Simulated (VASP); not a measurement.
# PaSi2 (Fm-3m) in VASP: single point with PBEsol

Aim: the single point of PaSi2 with PBEsol.

All numbers are computed with VASP 6.6.1; they aren't measurements. Logs are shortened: lines on timing, memory, paths and dates and some standing lists are left out, and cuts for length are marked.

### 1 The cell of the first run

Symmetry: Fm-3m, No. 225, cubic system. Conventional cell: a = 6.461 Å, b = 6.461 Å, c = 6.461 Å, α = 90.00°, β = 90.00°, γ = 90.00°. Pa (site symmetry m-3m) has 8 Si at 2.80 Å within 3.7 Å. Within 3.7 Å of Si (site symmetry -43m) lie 4 Pa at 2.80 Å and 6 Si at 3.23 Å.

### 2 Single point, PBEsol, collinear spin

The input, INCAR:

```
SYSTEM = PaSi2
ALGO = Fast
EDIFF = 1E-6
ENCUT = 520
GGA = PS
ISIF = 2
ISMEAR = 0
ISPIN = 2
LASPH = .True.
LCHARG = .False.
LMAXMIX = 6
LORBIT = 11
LREAL = .False.
LWAVE = .False.
MAGMOM = 0.05 0 0
NBANDS = 22
NELM = 150
PREC = Accurate
SIGMA = 0.05
```

The input, KPOINTS:

```
k-points
0
Gamma
  8 8 8
  0 0 0
```

The input, POSCAR:

```
PaSi2
1.0
    0.0000000000      3.2306242017      3.2306242017
    3.2306242017      0.0000000000      3.2306242017
    3.2306242017      3.2306242017      0.0000000000
Pa Si
1 2
Direct
    0.0000000000      0.0000000000      0.0000000000
    0.2500000000      0.2500000000      0.2500000000
    0.7500000000      0.7500000000      0.7500000000
```

Potentials or basis: VASP PAW PBE potentials, release 64 (Pa, Si).

Launch:

```
$ cat potpaw_PBE.64/Pa/POTCAR potpaw_PBE.64/Si/POTCAR > POTCAR
$ mpirun -np 1 vasp_std > vasp.out
```

OUTCAR:

```text
SYSTEM = PaSi2
   EDIFF = 1E-6
   ENCUT = 520
   GGA = PS
   ISIF = 2
   ISMEAR = 0
   ISPIN = 2
   LASPH = .True.
   LORBIT = 11
   LREAL = .False.
   NELM = 150
   PREC = Accurate

 ion  position               nearest neighbor table
   1  0.000  0.000  0.000-   2 2.80   3 2.80   3 2.80   3 2.80   3 2.80   2 2.80   2 2.80   2 2.80

   2  0.250  0.250  0.250-   1 2.80   1 2.80   1 2.80   1 2.80
   3  0.750  0.750  0.750-   1 2.80   1 2.80   1 2.80   1 2.80

  LATTYP: Found a face centered cubic cell.
 ALAT       =     6.4612484034

  Lattice vectors:

 A1 = (   0.0000000000,   3.2306242017,   3.2306242017)
 A2 = (   3.2306242017,   0.0000000000,   3.2306242017)
 A3 = (   3.2306242017,   3.2306242017,   0.0000000000)

Analysis of symmetry for initial positions (statically):
=====================================================================
 Subroutine PRICEL returns:
 Original cell was already a primitive cell.

 Routine SETGRP: Setting up the symmetry group for a
 face centered cubic supercell.

 Subroutine GETGRP returns: Found 48 space group operations
 (whereof 48 operations were pure point group operations)
 out of a pool of 48 trial point group operations.

The static configuration has the point symmetry O_h .

Analysis of symmetry for dynamics (positions and initial velocities):
=====================================================================
 Subroutine PRICEL returns:
 Original cell was already a primitive cell.

 Routine SETGRP: Setting up the symmetry group for a
 face centered cubic supercell.

 Subroutine GETGRP returns: Found 48 space group operations
 (whereof 48 operations were pure point group operations)
 out of a pool of 48 trial point group operations.

The dynamic configuration has the point symmetry O_h .

Analysis of structural, dynamic, and magnetic symmetry:
=====================================================================
 Subroutine PRICEL returns:
 Original cell was already a primitive cell.

 Routine SETGRP: Setting up the symmetry group for a
 face centered cubic supercell.

 Subroutine GETGRP returns: Found 48 space group operations
 (whereof 48 operations were pure point group operations)
 out of a pool of 48 trial point group operations.

The overall configuration has the point symmetry O_h .

 Subroutine INISYM returns: Found 48 space group operations
 (whereof 48 operations are pure point group operations),
 and found     1 'primitive' translations

----------------------------------------------------------------------------------------

                                     Primitive cell

  volume of cell :      67.4356

  direct lattice vectors                    reciprocal lattice vectors
     0.000000000  3.230624202  3.230624202    -0.154768852  0.154768852  0.154768852
     3.230624202  0.000000000  3.230624202     0.154768852 -0.154768852  0.154768852
     3.230624202  3.230624202  0.000000000     0.154768852  0.154768852 -0.154768852

  length of vectors
     4.568792561  4.568792561  4.568792561     0.268067516  0.268067516  0.268067516

  position of ions in fractional coordinates (direct lattice)
     0.000000000  0.000000000  0.000000000
     0.250000000  0.250000000  0.250000000
     0.750000000  0.750000000  0.750000000

  ion indices of the primitive-cell ions
   primitive index   ion index
                 1           1
                 2           2
                 3           3

----------------------------------------------------------------------------------------

 KPOINTS: k-points

Automatic generation of k-mesh.
 Grid dimensions read from file:
 generate k-points for:    8    8    8

 Generating k-lattice:

  Cartesian coordinates                     Fractional coordinates (reciprocal lattice)
    -0.019346107  0.019346107  0.019346107     0.125000000  0.000000000  0.000000000
     0.019346107 -0.019346107  0.019346107     0.000000000  0.125000000  0.000000000
     0.019346107  0.019346107 -0.019346107     0.000000000  0.000000000  0.125000000

  Length of vectors
     0.033508439  0.033508439  0.033508439

  Shift w.r.t. Gamma in fractional coordinates (k-lattice)
     0.000000000  0.000000000  0.000000000

 Subroutine IBZKPT returns following result:
 ===========================================

 Found     29 irreducible k-points:

 Following reciprocal coordinates:
            Coordinates               Weight
  0.000000  0.000000  0.000000      1.000000
  0.125000  0.000000  0.000000      8.000000
  0.250000  0.000000  0.000000      8.000000
  0.375000  0.000000  0.000000      8.000000
  0.500000  0.000000  0.000000      4.000000
  0.125000  0.125000  0.000000      6.000000
[... 16 lines left out ...]
  0.500000  0.250000  0.125000     48.000000
 -0.375000  0.250000  0.125000     24.000000
 [... further k-points ...]
   k-points           NKPTS =     29   k-points in BZ     NKDIM =     29   number of bands    NBANDS=     22
   number of dos      NEDOS =    301   number of ions     NIONS =      3
   total plane-waves  NPLWV =  46656
   dimension x,y,z NGX =    36 NGY =   36 NGZ =   36
   dimension x,y,z NGXF=    72 NGYF=   72 NGZF=   72
   ions per type =               1   2
   NGX,Y,Z   is equivalent  to a cutoff of  13.10, 13.10, 13.10 a.u.
   NGXF,Y,Z  is equivalent  to a cutoff of  26.20, 26.20, 26.20 a.u.
 SYSTEM =  PaSi2
   PREC   = accura    normal or accurate (medium, high low for compatibility)
   ISTART =      0    job   : 0-new  1-cont  2-samecut
   ICHARG =      2    charge: 1-file 2-atom 10-const
   ISPIN  =      2    spin polarized calculation?
   LNONCOLLINEAR =      F non collinear calculations
   LSORBIT =      F    spin-orbit coupling
   LASPH  =      T    aspherical Exc in radial PAW
   ENCUT  =  520.0 eV  38.22 Ry    6.18 a.u.   8.49  8.49  8.49*2*pi/ulx,y,z
   NELM   =    150;   NELMIN=  2; NELMDL= -5     # of ELM steps
   EDIFF  = 0.1E-05   stopping-criterion for ELM
   LREAL  =      F    real-space projection
   EDIFFG = 0.1E-04   stopping-criterion for IOM
   NSW    =      0    number of steps for IOM
   IBRION =     -1    ionic relax: 0-MD 1-quasi-New 2-CG
   NFREE  =      0    steps in history (QN), initial steepest desc. (CG)
   ISIF   =      2    stress and relaxation
   ISYM   =      2    0-nonsym 1-usesym 2-fastsym
   POTIM  = 0.5000    time-step for ionic-motion
   TEBEG  =    0.0;   TEEND  =   0.0 temperature during run
   PSTRESS=    0.0 pullay stress
   NELECT =      21.0000    total number of electrons
   NUPDOWN=      -1.0000    fix difference up-down
   EMIN   =  10.00;   EMAX   =-10.00  energy-range for DOS
   EFERMI =   0.00;   METHOD = LEGACY
   ISMEAR =     0;   SIGMA  =   0.05  broadening in eV -4-tet -1-fermi 0-gaus
   EFERMI_NEDOS =   21; number of points for ismear=-14 and -15
   IALGO  =     68    algorithm
   IMIX   =      4    mixing-type and parameters
     AMIX     =   0.40;   BMIX     =  1.00
     AMIX_MAG =   1.60;   BMIX_MAG =  1.00
  volume/ion in A,a.u.               =      22.48       151.69
  Fermi-wavevector in a.u.,A,eV,Ry     =   1.109647  2.096929 16.753076  1.231316
  Thomas-Fermi vector in A             =   2.246189
   LORBIT       =     11    0 simple, 1 ext, 2 COOP (PROOUT), +10 PAW based schemes
   GGA     = PS    functional components
   LHFCALC =     F    Hartree Fock is set to
   AEXX    =    0.0000 exact exchange contribution
   IVDW    =     0    specifies the selected vdW correction
   LEPSILON=     F    determine dielectric tensor
   LRPA    =     F    only Hartree local field effects (RPA)
 spin polarized calculation
 RMM-DIIS sequential band-by-band and
 Gauss-broadening in eV      SIGMA  =   0.05
  energy-cutoff  :      520.00
  volume of cell :       67.44
 maximum number of plane-waves:      1839
 NGX is ok and might be reduce to    36
   NGX = 17   NGY = 17   NGZ = 17

 number of electron      21.0000000 magnetization       0.0000052

 number of electron      21.0000000 magnetization      -0.0000696

 Free energy of the ion-electron system (eV)
  ---------------------------------------------------
  ext. energy  EPLUGINS =         0.00000000
  ---------------------------------------------------
  free energy    TOTEN  =       -21.10764380 eV

  energy without entropy =      -21.10399816  energy(sigma->0) =      -21.10582098

 E-fermi :   7.9437     XC(G=0): -10.4876

 val. band max:        7.9277573602   @ k =  -0.3750   0.2500   0.0000
 cond. band min:       7.9859809737   @ k =   0.5000   0.3750   0.0000
 fundamental gap:      0.0582236135
 Fermi energy:         7.9437466356

 spin component 1

 k-point     1 :       0.0000    0.0000    0.0000
  band No.  band energies     occupation
      1     -33.8534      1.00000
      2     -10.4441      1.00000
      3     -10.4441      1.00000
      4     -10.4441      1.00000
      5      -1.7499      1.00000
      6       3.3952      1.00000
[... 14 lines left out ...]
     21      12.7048      0.00000
     22      15.2123      0.00000

 k-point     2 :       0.1250    0.0000    0.0000
  band No.  band energies     occupation
      1     -33.8521      1.00000
      2     -10.5118      1.00000
      3     -10.4525      1.00000
      4     -10.4525      1.00000
      5      -1.4979      1.00000
      6       2.6935      1.00000
[... 14 lines left out ...]
     21      13.0111      0.00000
     22      13.6395      0.00000

 k-point     3 :       0.2500    0.0000    0.0000
  band No.  band energies     occupation
      1     -33.8490      1.00000
      2     -10.6668      1.00000
      3     -10.4728      1.00000
      4     -10.4728      1.00000
      5      -0.8798      1.00000
      6       2.0125      1.00000
[... 14 lines left out ...]
     21      12.8940      0.00000
     22      12.8940      0.00000
[... 476 lines left out ...]
 k-point    23 :       0.5000    0.2500    0.1250
  band No.  band energies     occupation
      1     -33.8442      1.00000
      2     -10.7837      1.00000
      3     -10.6011      1.00000
      4     -10.5210      1.00000
      5       0.3217      1.00000
      6       1.4799      1.00000
[... 14 lines left out ...]
     21      12.3621      0.00000
     22      13.7732      0.00000

 k-point    24 :      -0.3750    0.2500    0.1250
  band No.  band energies     occupation
      1     -33.8432      1.00000
      2     -10.8135      1.00000
      3     -10.6206      1.00000
      4     -10.5326      1.00000
      5       0.4846      1.00000
      6       1.6544      1.00000
[... 14 lines left out ...]
     21      12.0998      0.00000
     22      14.6601      0.00000

 [... further k-points ...]

 spin component 2

 k-point     1 :       0.0000    0.0000    0.0000
  band No.  band energies     occupation
      1     -33.8534      1.00000
      2     -10.4441      1.00000
      3     -10.4441      1.00000
      4     -10.4441      1.00000
      5      -1.7500      1.00000
      6       3.3952      1.00000
[... 14 lines left out ...]
     21      12.7047      0.00000
     22      15.2229      0.00000

 k-point     2 :       0.1250    0.0000    0.0000
  band No.  band energies     occupation
      1     -33.8522      1.00000
      2     -10.5118      1.00000
      3     -10.4525      1.00000
      4     -10.4525      1.00000
      5      -1.4979      1.00000
      6       2.6935      1.00000
[... 14 lines left out ...]
     21      13.0114      0.00000
     22      13.6396      0.00000

 k-point     3 :       0.2500    0.0000    0.0000
  band No.  band energies     occupation
      1     -33.8491      1.00000
      2     -10.6669      1.00000
      3     -10.4728      1.00000
      4     -10.4728      1.00000
      5      -0.8798      1.00000
      6       2.0125      1.00000
[... 14 lines left out ...]
     21      12.8940      0.00000
     22      12.8940      0.00000
[... 476 lines left out ...]
 k-point    23 :       0.5000    0.2500    0.1250
  band No.  band energies     occupation
      1     -33.8443      1.00000
      2     -10.7838      1.00000
      3     -10.6011      1.00000
      4     -10.5211      1.00000
      5       0.3217      1.00000
      6       1.4799      1.00000
[... 14 lines left out ...]
     21      12.3621      0.00000
     22      13.7732      0.00000

 k-point    24 :      -0.3750    0.2500    0.1250
  band No.  band energies     occupation
      1     -33.8433      1.00000
      2     -10.8135      1.00000
      3     -10.6206      1.00000
      4     -10.5326      1.00000
      5       0.4846      1.00000
      6       1.6544      1.00000
[... 14 lines left out ...]
     21      12.0998      0.00000
     22      14.6611      0.00000

 [... further k-points ...]

------------------------ aborting loop because EDIFF is reached ----------------------------------------

  FORCE on cell =-STRESS in cart. coord.  units (eV):
  Direction    XX          YY          ZZ          XY          YZ          ZX
  --------------------------------------------------------------------------------------
  -------------------------------------------------------------------------------------
  Total        0.0108021      0.0108021      0.0108021      0.0000000      0.0000000      0.0000000
  in kB        0.2566439      0.2566439      0.2566439      0.0000000      0.0000000      0.0000000
  external PRESSURE =       0.2566439 kB  Pullay stress =       0.0000000 kB

 VOLUME and BASIS-vectors are now :
 -----------------------------------------------------------------------------
  energy-cutoff  :      520.00
  volume of cell :       67.44
      direct lattice vectors                 reciprocal lattice vectors
     0.000000000  3.230624202  3.230624202    -0.154768852  0.154768852  0.154768852
     3.230624202  0.000000000  3.230624202     0.154768852 -0.154768852  0.154768852
     3.230624202  3.230624202  0.000000000     0.154768852  0.154768852 -0.154768852

 POSITION                                       TOTAL-FORCE (eV/Angst)
 -----------------------------------------------------------------------------------
      0.00000      0.00000      0.00000         0.000000      0.000000     -0.000000
      1.61531      1.61531      1.61531        -0.000000     -0.000000      0.000000
      4.84594      4.84594      4.84594        -0.000000      0.000000     -0.000000
 -----------------------------------------------------------------------------------
    total drift:                               -0.000000      0.000000      0.000000

  FREE ENERGIE OF THE ION-ELECTRON SYSTEM (eV)
  ---------------------------------------------------
  free  energy   TOTEN  =       -21.1076438022 eV

  energy  without entropy=      -21.1039981588  energy(sigma->0) =      -21.10582098

 total charge

# of ion       s       p       d       f       tot
--------------------------------------------------
    1        2.173   5.883   1.420   1.441  10.917
    2        0.842   0.825   0.000   0.000   1.667
    3        0.842   0.825   0.000   0.000   1.667
--------------------------------------------------
tot          3.857   7.533   1.420   1.441  14.251

 magnetization (x)

# of ion       s       p       d       f       tot
--------------------------------------------------
    1       -0.000  -0.000   0.000  -0.000  -0.000
    2        0.000  -0.000   0.000   0.000  -0.000
    3        0.000  -0.000   0.000   0.000  -0.000
--------------------------------------------------
tot         -0.000  -0.000   0.000  -0.000  -0.000
```

It took 76 s on 1 thread of Intel Xeon Platinum 8488C (Sapphire Rapids), shared host; peak memory 0.29 GiB.

Results:

| Quantity | Value |
| --- | --- |
| Free energy | -21.1076 eV |
| Pressure | 0.0 GPa |
| Net moment | 0.00 μB per cell |
| Valence electrons inside the program's atomic spheres | Pa 10.92; Si 1.67 |

Caveat: the PAW data sets were made with another functional, which shifts forces and pressure a little; spin-orbit coupling is left out, which moves the levels of the heavy elements.
